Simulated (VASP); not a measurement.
# Na3AlO3 in VASP: notebook

Na3AlO3 is run at these levels: PBE; tasks: relaxation of cell and atoms, single point.

Everything below comes from runs of VASP 6.6.1. Logs are shortened: lines on timing, memory, paths and dates and some standing lists are left out, and cuts for length are marked.

### Step 1. The cell of the first run

The structure is hexagonal, space group P6/mmm (No. 191). Conventional cell: a = 5.413 Å, b = 5.413 Å, c = 4.087 Å, α = 90.00°, β = 90.00°, γ = 120.00°. Within 3.4 Å of Na (site symmetry mmm) lie 8 O at 2.57 to 3.39 Å and 4 Na at 2.71 Å and 2 Al at 2.71 Å. Within 2.8 Å of Al (site symmetry 6/mmm) lie 2 O at 2.04 Å and 6 Na at 2.71 Å. Within 2.7 Å of O (site symmetry 6/mmm) lie 2 Al at 2.04 Å. Within 3.4 Å of O (site symmetry -6m2) lie 6 Na at 2.57 Å and 6 O at 3.13 Å.

The cell was generated, and may not be a known phase.

### Step 2. Relaxation of cell and atoms, PBE

INCAR

```
PREC = Accurate
ENCUT = 600
EDIFF = 1E-7
ISMEAR = 0
SIGMA = 0.15
LREAL = False
LASPH = True
NELM = 120
ALGO = Normal
ISIF = 3
LWAVE = False
LCHARG = False
GGA = PE
IBRION = 2
NSW = 36
EDIFFG = -0.08
GGA_COMPAT = False
NELMIN = 4
```

KPOINTS

```
regular mesh
0
Gamma
  3 3 3
```

POSCAR

```
Na3AlO3
1.0
    5.4133159600      0.0000000000      0.0000000000
   -2.7066579800      4.6880691400      0.0000000000
    0.0000000000      0.0000000000      4.0868161800
Na Al O
3 1 3
Direct
    0.5000000000      0.0000000000      0.0000000000
    0.0000000000      0.5000000000      0.0000000000
    0.5000000000      0.5000000000      0.0000000000
    0.0000000000      0.0000000000      0.0000000000
    0.0000000000      0.0000000000      0.5000000000
    0.3333333300      0.6666666700      0.5000000000
    0.6666666700      0.3333333300      0.5000000000
```

Potentials or basis: VASP PAW PBE potentials, release 64 (Na_pv, Al, O).

The run is started by

```bash
cat potpaw_PBE.64/Na_pv/POTCAR potpaw_PBE.64/Al/POTCAR potpaw_PBE.64/O/POTCAR > POTCAR
mpirun -np 1 vasp_std > vasp.out
```

OUTCAR:

```text
PREC = Accurate
   ENCUT = 600
   EDIFF = 1E-7
   ISMEAR = 0
   LREAL = False
   LASPH = True
   NELM = 120
   ISIF = 3
   GGA = PE
   IBRION = 2
   NSW = 36
   EDIFFG = -0.08
   NELMIN = 4

 ion  position               nearest neighbor table
   1  0.500  0.000  0.000-   2 2.71   3 2.71   3 2.71   2 2.71   4 2.71   4 2.71
   2  0.000  0.500  0.000-   1 2.71   4 2.71   4 2.71   1 2.71   3 2.71   3 2.71
   3  0.500  0.500  0.000-   1 2.71   4 2.71   1 2.71   4 2.71   2 2.71   2 2.71
   4  0.000  0.000  0.000-   5 2.04   5 2.04   2 2.71   3 2.71   2 2.71   3 2.71   1 2.71   1 2.71

   5  0.000  0.000  0.500-   4 2.04   4 2.04
   6  0.333  0.667  0.500-
   7  0.667  0.333  0.500-

  LATTYP: Found a hexagonal cell.
 ALAT       =     5.4133159600
 C/A-ratio  =     0.7549561508

  Lattice vectors:

 A1 = (   5.4133159600,   0.0000000000,   0.0000000000)
 A2 = (  -2.7066579800,   4.6880691400,   0.0000000000)
 A3 = (   0.0000000000,   0.0000000000,   4.0868161800)

Analysis of symmetry for initial positions (statically):
=====================================================================
 Subroutine PRICEL returns:
 Original cell was already a primitive cell.

 Routine SETGRP: Setting up the symmetry group for a
 hexagonal supercell.

 Subroutine GETGRP returns: Found 24 space group operations
 (whereof 24 operations were pure point group operations)
 out of a pool of 24 trial point group operations.

The static configuration has the point symmetry D_6h.

Analysis of symmetry for dynamics (positions and initial velocities):
=====================================================================
 Subroutine PRICEL returns:
 Original cell was already a primitive cell.

 Routine SETGRP: Setting up the symmetry group for a
 hexagonal supercell.

 Subroutine GETGRP returns: Found 24 space group operations
 (whereof 24 operations were pure point group operations)
 out of a pool of 24 trial point group operations.

The dynamic configuration has the point symmetry D_6h.

 Subroutine INISYM returns: Found 24 space group operations
 (whereof 24 operations are pure point group operations),
 and found     1 'primitive' translations

----------------------------------------------------------------------------------------

                                     Primitive cell

  volume of cell :     103.7152

  direct lattice vectors                    reciprocal lattice vectors
     5.413315960  0.000000000  0.000000000     0.184729657  0.106653717  0.000000000
    -2.706657980  4.688069140  0.000000000     0.000000000  0.213307434  0.000000000
     0.000000000  0.000000000  4.086816180     0.000000000  0.000000000  0.244689253

  length of vectors
     5.413315960  5.413315960  4.086816180     0.213307434  0.213307434  0.244689253

  position of ions in fractional coordinates (direct lattice)
     0.500000000  0.000000000  0.000000000
     0.000000000  0.500000000  0.000000000
     0.500000000  0.500000000  0.000000000
     0.000000000  0.000000000  0.000000000
     0.000000000  0.000000000  0.500000000
     0.333333330  0.666666670  0.500000000
     0.666666670  0.333333330  0.500000000

  ion indices of the primitive-cell ions
   primitive index   ion index
                 1           1
                 2           2
                 3           3
                 4           4
                 5           5
                 6           6
                 7           7

----------------------------------------------------------------------------------------

 KPOINTS: regular mesh

Automatic generation of k-mesh.
 Grid dimensions read from file:
 generate k-points for:    3    3    3

 Generating k-lattice:

  Cartesian coordinates                     Fractional coordinates (reciprocal lattice)
     0.061576552  0.035551239  0.000000000     0.333333333 -0.000000000  0.000000000
     0.000000000  0.071102478  0.000000000     0.000000000  0.333333333  0.000000000
     0.000000000  0.000000000  0.081563084     0.000000000  0.000000000  0.333333333

  Length of vectors
     0.071102478  0.071102478  0.081563084

  Shift w.r.t. Gamma in fractional coordinates (k-lattice)
     0.000000000  0.000000000  0.000000000

 Subroutine IBZKPT returns following result:
 ===========================================

 Found      6 irreducible k-points:

 Following reciprocal coordinates:
            Coordinates               Weight
  0.000000  0.000000  0.000000      1.000000
  0.333333  0.000000  0.000000      6.000000
  0.333333  0.333333  0.000000      2.000000
  0.000000  0.000000  0.333333      2.000000
  0.333333  0.000000  0.333333     12.000000
  0.333333  0.333333  0.333333      4.000000
   k-points           NKPTS =      6   k-points in BZ     NKDIM =      6   number of bands    NBANDS=     25
   number of dos      NEDOS =    301   number of ions     NIONS =      7
   total plane-waves  NPLWV =  82944
   dimension x,y,z NGX =    48 NGY =   48 NGZ =   36
   dimension x,y,z NGXF=    96 NGYF=   96 NGZF=   72
   ions per type =               3   1   3
   NGX,Y,Z   is equivalent  to a cutoff of  14.74, 14.74, 14.64 a.u.
   NGXF,Y,Z  is equivalent  to a cutoff of  29.48, 29.48, 29.29 a.u.
 SYSTEM =  unknown system
   PREC   = accura    normal or accurate (medium, high low for compatibility)
   ISTART =      0    job   : 0-new  1-cont  2-samecut
   ICHARG =      2    charge: 1-file 2-atom 10-const
   ISPIN  =      1    spin polarized calculation?
   LNONCOLLINEAR =      F non collinear calculations
   LSORBIT =      F    spin-orbit coupling
   LASPH  =      T    aspherical Exc in radial PAW
   ENCUT  =  600.0 eV  44.10 Ry    6.64 a.u.  10.81 10.81  8.16*2*pi/ulx,y,z
   NELM   =    120;   NELMIN=  4; NELMDL= -5     # of ELM steps
   EDIFF  = 0.1E-06   stopping-criterion for ELM
   LREAL  =      F    real-space projection
   EDIFFG = -.8E-01   stopping-criterion for IOM
   NSW    =     36    number of steps for IOM
   IBRION =      2    ionic relax: 0-MD 1-quasi-New 2-CG
   NFREE  =      1    steps in history (QN), initial steepest desc. (CG)
   ISIF   =      3    stress and relaxation
   ISYM   =      2    0-nonsym 1-usesym 2-fastsym
   POTIM  = 0.5000    time-step for ionic-motion
   TEBEG  =    0.0;   TEEND  =   0.0 temperature during run
   PSTRESS=    0.0 pullay stress
   NELECT =      42.0000    total number of electrons
   NUPDOWN=      -1.0000    fix difference up-down
   EMIN   =  10.00;   EMAX   =-10.00  energy-range for DOS
   EFERMI =   0.00;   METHOD = LEGACY
   ISMEAR =     0;   SIGMA  =   0.15  broadening in eV -4-tet -1-fermi 0-gaus
   EFERMI_NEDOS =   21; number of points for ismear=-14 and -15
   IALGO  =     38    algorithm
   IMIX   =      4    mixing-type and parameters
     AMIX     =   0.40;   BMIX     =  1.00
     AMIX_MAG =   1.60;   BMIX_MAG =  1.00
  volume/ion in A,a.u.               =      14.82        99.99
  Fermi-wavevector in a.u.,A,eV,Ry     =   1.211185  2.288807 19.959322  1.466969
  Thomas-Fermi vector in A             =   2.346708
   LORBIT       =      0    0 simple, 1 ext, 2 COOP (PROOUT), +10 PAW based schemes
   GGA     = PE    functional components
   LHFCALC =     F    Hartree Fock is set to
   AEXX    =    0.0000 exact exchange contribution
   IVDW    =     0    specifies the selected vdW correction
   LEPSILON=     F    determine dielectric tensor
   LRPA    =     F    only Hartree local field effects (RPA)
 conjugate gradient relaxation of ions
 non-spin polarized calculation
 Gauss-broadening in eV      SIGMA  =   0.15
  energy-cutoff  :      600.00
  volume of cell :      103.72
 maximum number of plane-waves:      3489
 NGX is ok and might be reduce to    48

--------------------------------------- Ionic step        1  -------------------------------------------

 number of electron      41.9999994 magnetization

 Free energy of the ion-electron system (eV)
  ---------------------------------------------------
  ext. energy  EPLUGINS =         0.00000000
  ---------------------------------------------------
  free energy    TOTEN  =       -23.40413636 eV

  energy without entropy =      -23.27761091  energy(sigma->0) =      -23.34087364

------------------------ aborting loop because EDIFF is reached ----------------------------------------

  FORCE on cell =-STRESS in cart. coord.  units (eV):
  Direction    XX          YY          ZZ          XY          YZ          ZX
  --------------------------------------------------------------------------------------
  -------------------------------------------------------------------------------------
  Total       12.6673266     12.6673266    -27.4530813      0.0000000      0.0000000      0.0000000
  in kB      195.6829838    195.6829838   -424.0911314      0.0000000      0.0000000      0.0000000
  external PRESSURE =     -10.9083879 kB  Pullay stress =       0.0000000 kB
[... 108 lines left out ...]
  energy  without entropy=      -28.6341443450  energy(sigma->0) =      -28.66525722

--------------------------------------- Ionic step        4  -------------------------------------------

 number of electron      42.0000023 magnetization

 E-fermi :   2.0323     XC(G=0):  -9.1491

 val. band max:        1.9619847824   @ k =   0.0000   0.0000   0.0000
 cond. band min:       2.0501321714   @ k =   0.3333   0.3333   0.0000
 fundamental gap:      0.0881473889
 Fermi energy:         2.0323372328

 k-point     1 :       0.0000    0.0000    0.0000
  band No.  band energies     occupation
      1     -20.2414      2.00000
      2     -20.2414      2.00000
      3     -20.1361      2.00000
      4     -20.1330      2.00000
      5     -19.8661      2.00000
      6     -19.8510      2.00000
[... 359 lines left out ...]
  energy  without entropy=      -29.0432078146  energy(sigma->0) =      -29.08087552

--------------------------------------- Ionic step        9  -------------------------------------------

 number of electron      41.9999992 magnetization

 Free energy of the ion-electron system (eV)
  ---------------------------------------------------
  ext. energy  EPLUGINS =         0.00000000
  ---------------------------------------------------
  free energy    TOTEN  =       -29.12139138 eV

  energy without entropy =      -29.04388138  energy(sigma->0) =      -29.08263638

 E-fermi :   0.9824     XC(G=0):  -8.3850

 val. band max:        0.9633102671   @ k =   0.0000   0.0000   0.0000
 cond. band min:       1.6173082255   @ k =   0.0000   0.0000   0.3333
 fundamental gap:      0.6539979584
 Fermi energy:         0.9823826078

 k-point     1 :       0.0000    0.0000    0.0000
  band No.  band energies     occupation
      1     -21.3719      2.00000
      2     -21.3719      2.00000
      3     -21.3240      2.00000
      4     -21.2255      2.00000
      5     -21.1012      2.00000
      6     -21.0899      2.00000
[... 191 lines left out ...]
  FREE ENERGIE OF THE ION-ELECTRON SYSTEM (eV)
  ---------------------------------------------------
  free  energy   TOTEN  =       -29.1213913768 eV

  energy  without entropy=      -29.0438813779  energy(sigma->0) =      -29.08263638

 reached required accuracy - stopping structural energy minimisation
```

It took 3 min on 1 thread of Intel Xeon 8481C, shared host; peak memory 0.28 GiB.

Results:

```yaml
Free_energy: -29.1214 eV
Relaxed_volume: 16.82 Å³/atom
Relaxed_cell: a = 6.431 Å, b = 6.431 Å, c = 3.286 Å, α = 90.00°, β = 90.00°, γ = 120.00°
Space_group_after_relaxing_to_0.1_Å: P6/mmm (No. 191)
Energy_gained_by_relaxing: 816.8 meV/atom
Ionic_steps: 9
Pressure_after_relaxing: -0.1 GPa
Band_gap_on_the_k_mesh: zero (filled and empty bands touch)
```

Step by step:
```csv
step,energy change (eV),largest force (eV/Å),pressure (GPa),volume (Å³)
1,0.0000,0.0000,-1.09,103.72
2,-5.2362,0.0000,5.16,99.42
3,-5.2922,0.0000,7.64,98.66
4,-5.2849,0.0000,8.28,98.48
5,-5.6389,0.0000,2.28,109.32
6,-5.6889,0.0000,-1.55,119.48
7,-5.6973,0.0000,-0.63,116.72
8,-5.7144,0.0000,0.17,118.07
9,-5.7173,0.0000,-0.06,117.71
```

Final structure:
```
Na Al O
1.0
     6.43105    0.00000    0.00000
    -3.21553    5.56945    0.00000
     0.00000    0.00000    3.28641
Na Al O
3 1 3
Direct
  0.50000 0.00000 0.00000
  0.00000 0.50000 0.00000
  0.50000 0.50000 0.00000
  0.00000 0.00000 0.00000
  0.00000 0.00000 0.50000
  0.33333 0.66667 0.50000
  0.66667 0.33333 0.50000
```

Caveat: the k points lie up to 0.64 Å⁻¹ apart in the final cell; semilocal functionals underestimate gaps, and a narrow one can read as zero; a cell axis changed by over 15 % at a fixed basis, so the end point is rough.

### Step 3. Single point, PBE

This run uses another cell than the first one, of 17.02 Å³/atom.

INCAR

```
SYSTEM = Na3AlO3
PREC     = Accurate       ! precision mode
ENCUT    = 600            ! plane-wave cutoff, eV
EDIFF    = 1E-6           ! SCF threshold, eV
ISMEAR   = 0              ! smearing method
SIGMA    = 0.15           ! smearing width, eV
LREAL    = .FALSE.        ! projectors in reciprocal space
LASPH    = .TRUE.         ! aspherical terms in the spheres
NELM     = 120            ! most SCF steps
ALGO     = Normal         ! electronic algorithm
ISIF     = 2              ! what is computed and relaxed
LWAVE    = .FALSE.        ! write WAVECAR
LCHARG   = .FALSE.        ! write CHGCAR
GGA      = PE             ! functional
NBANDS   = 30             ! bands
GGA_COMPAT= .FALSE.
```

KPOINTS

```
Automatic mesh
0
G
  3 3 3
  0 0 0
```

POSCAR

```
Na3AlO3
1.0
    6.4754115975     -0.0000000035      0.0000000000
   -3.2377057957      5.6078709451      0.0000000000
    0.0000000000      0.0000000000      3.2799963333
Na Al O
3 1 3
Direct
    0.5000287408      0.0000000000      0.0000000000
    0.0000000000      0.5000287408      0.0000000000
    0.4999712592      0.4999712592      0.0000000000
    0.0000000000      0.0000000000      0.0000000000
    0.0000000000      0.0000000000      0.5000000000
    0.3333333333      0.6666666667      0.5003700253
    0.6666666667      0.3333333333      0.4996299747
```

Potentials or basis: VASP PAW PBE potentials, release 64 (Na_pv, Al, O).

The run is started by

```bash
cat potpaw_PBE.64/Na_pv/POTCAR potpaw_PBE.64/Al/POTCAR potpaw_PBE.64/O/POTCAR > POTCAR
mpirun -np 1 vasp_std > vasp.out
```

OUTCAR:

```text
SYSTEM = Na3AlO3
   PREC = Accurate
   ENCUT = 600
   EDIFF = 1E-6
   ISMEAR = 0
   LREAL = .FALSE.
   LASPH = .TRUE.
   NELM = 120
   ISIF = 2
   GGA = PE

 ion  position               nearest neighbor table
   1  0.500  0.000  0.000-
   2  0.000  0.500  0.000-
   3  0.500  0.500  0.000-
   4  0.000  0.000  0.000-   5 1.64   5 1.64
   5  0.000  0.000  0.500-   4 1.64   4 1.64
   6  0.333  0.667  0.500-
   7  0.667  0.333  0.500-

  LATTYP: Found a hexagonal cell.
 ALAT       =     6.4754115975
 C/A-ratio  =     0.5065309415
[... 417 lines left out ...]
  -------------------------------------------------------------------------------------
  Total        0.1231281      0.1231281      0.3241937      0.0000000     -0.0000000      0.0000000
  in kB        1.6562617      1.6562617      4.3609031      0.0000000     -0.0000000      0.0000000
  external PRESSURE =       2.5578088 kB  Pullay stress =       0.0000000 kB

 VOLUME and BASIS-vectors are now :
 -----------------------------------------------------------------------------
  energy-cutoff  :      600.00
  volume of cell :      119.11
      direct lattice vectors                 reciprocal lattice vectors
     6.475411597 -0.000000003  0.000000000     0.154430338  0.089160397  0.000000000
    -3.237705796  5.607870945  0.000000000     0.000000000  0.178320794  0.000000000
     0.000000000  0.000000000  3.279996333     0.000000000  0.000000000  0.304878390

 POSITION                                       TOTAL-FORCE (eV/Angst)
 -----------------------------------------------------------------------------------
      3.23789     -0.00000      0.00000        -0.000402      0.000000     -0.000000
     -1.61895      2.80410      0.00000         0.000201     -0.000348     -0.000000
      1.61876      2.80377      0.00000         0.000201      0.000348     -0.000000
      0.00000      0.00000      0.00000         0.000000      0.000000     -0.000000
      0.00000      0.00000      1.64000         0.000000      0.000000     -0.000000
      0.00000      3.73858      1.64121         0.000000      0.000000     -0.000878
      3.23771      1.86929      1.63878         0.000000      0.000000      0.000878
 -----------------------------------------------------------------------------------
    total drift:                               -0.000000     -0.000000      0.000000

  FREE ENERGIE OF THE ION-ELECTRON SYSTEM (eV)
  ---------------------------------------------------
  free  energy   TOTEN  =       -29.1673731784 eV

  energy  without entropy=      -29.0925949593  energy(sigma->0) =      -29.12998407
```

OSZICAR:

```text
N       E                     dE             d eps       ncg     rms          rms(c)
DAV:   1     0.462702467790E+03    0.46270E+03   -0.22395E+04   420   0.167E+03
DAV:   2     0.289592238353E+02   -0.43374E+03   -0.41238E+03   440   0.441E+02
DAV:   3    -0.371722055026E+02   -0.66131E+02   -0.64257E+02   540   0.163E+02
DAV:   4    -0.397339183980E+02   -0.25617E+01   -0.25552E+01   498   0.334E+01
DAV:   5    -0.397929234579E+02   -0.59005E-01   -0.58999E-01   462   0.553E+00    0.166E+01
DAV:   6    -0.307422961476E+02    0.90506E+01   -0.65291E+01   504   0.333E+01    0.113E+01
DAV:   7    -0.297406708597E+02    0.10016E+01   -0.10789E+01   456   0.113E+01    0.412E+00
DAV:   8    -0.292961561942E+02    0.44451E+00   -0.95087E-01   490   0.349E+00    0.214E+00
DAV:   9    -0.291793245300E+02    0.11683E+00   -0.48162E-01   464   0.270E+00    0.108E+00
DAV:  10    -0.291670591028E+02    0.12265E-01   -0.69994E-02   480   0.112E+00    0.251E-01
DAV:  11    -0.291677667530E+02   -0.70765E-03   -0.66150E-03   476   0.353E-01    0.186E-01
DAV:  12    -0.291673601848E+02    0.40657E-03   -0.24703E-03   512   0.183E-01    0.457E-02
DAV:  13    -0.291673767775E+02   -0.16593E-04   -0.12183E-04   452   0.657E-02    0.168E-02
DAV:  14    -0.291673739007E+02    0.28768E-05   -0.95116E-06   452   0.173E-02    0.576E-03
DAV:  15    -0.291673731784E+02    0.72237E-06   -0.54616E-06   392   0.858E-03
   1 F= -.29167373E+02 E0= -.29129984E+02  d E =-.747782E-01
```

Wall time 44 s (1 thread of Intel Xeon 8481C, shared host); peak memory 0.27 GiB.

Results:

- Free energy: -29.1674 eV
- Pressure: 0.3 GPa
- Band gap on the k mesh: zero (filled and empty bands touch)

Stress tensor (GPa, compression positive):
```
0.17 0.00 0.00
0.00 0.17 0.00
0.00 0.00 0.44
```

Caveat: the k points lie up to 0.64 Å⁻¹ apart; semilocal functionals underestimate gaps, and a narrow one can read as zero.

The gap in the log of VASP goes by the Fermi energy; the results here count the filled bands.